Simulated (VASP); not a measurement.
Set up this calculation in VASP 6.6.1, as the native input.

* Task: single point
* Functional: PBE
* Potentials or basis: VASP PAW PBE potentials, release 64 (Al, Pd)
* Cutoff: 520 eV
* k mesh: 6 × 6 × 6
* Occupations: fermi-dirac, width 0.15 eV
* Spin: no spin polarisation
* Dipole correction: no
* Further INCAR settings: ALGO = Normal; EDIFF = 1e-06; NBANDS = 18

The structure of Al3Pd lies in POSCAR:

```
Al3Pd
1.0
    3.9469100000      0.0000000000      0.0000000000
    0.0000000000      3.9469100000      0.0000000000
    0.0000000000      0.0000000000      3.9469100000
Al Pd
3 1
Direct
    0.0000000000      0.5000000000      0.5000000000
    0.5000000000      0.0000000000      0.5000000000
    0.5000000000      0.4746637243      0.0000000000
    0.0000000000      0.0000000000      0.0000000000
```

The input as run:

INCAR

```
  ALGO = Normal
  EDIFF = 1E-6
  ENCUT = 520
  GGA = PE
  ISIF = 2
  ISMEAR = -1
  LASPH = T
  LCHARG = F
  LREAL = F
  LWAVE = F
  NBANDS = 18
  NELM = 60
  PREC = Accurate
  SIGMA = 0.15
```

KPOINTS

```
k-points
0
Gamma
  6 6 6
```

Potentials or basis: VASP PAW PBE potentials, release 64 (Al, Pd).

Run with:

```bash
$ cat potpaw_PBE.64/Al/POTCAR potpaw_PBE.64/Pd/POTCAR > POTCAR
$ mpirun -np 1 vasp_std > vasp.out
```

Results of the run:

```yaml
Pressure: 1.5 GPa
Largest_force: 0.471 eV/Å
```

Run time: 24 s on 1 thread of Intel(R) Xeon(R) 6975P-C (Granite Rapids), on a shared host, peak memory 0.21 GiB.
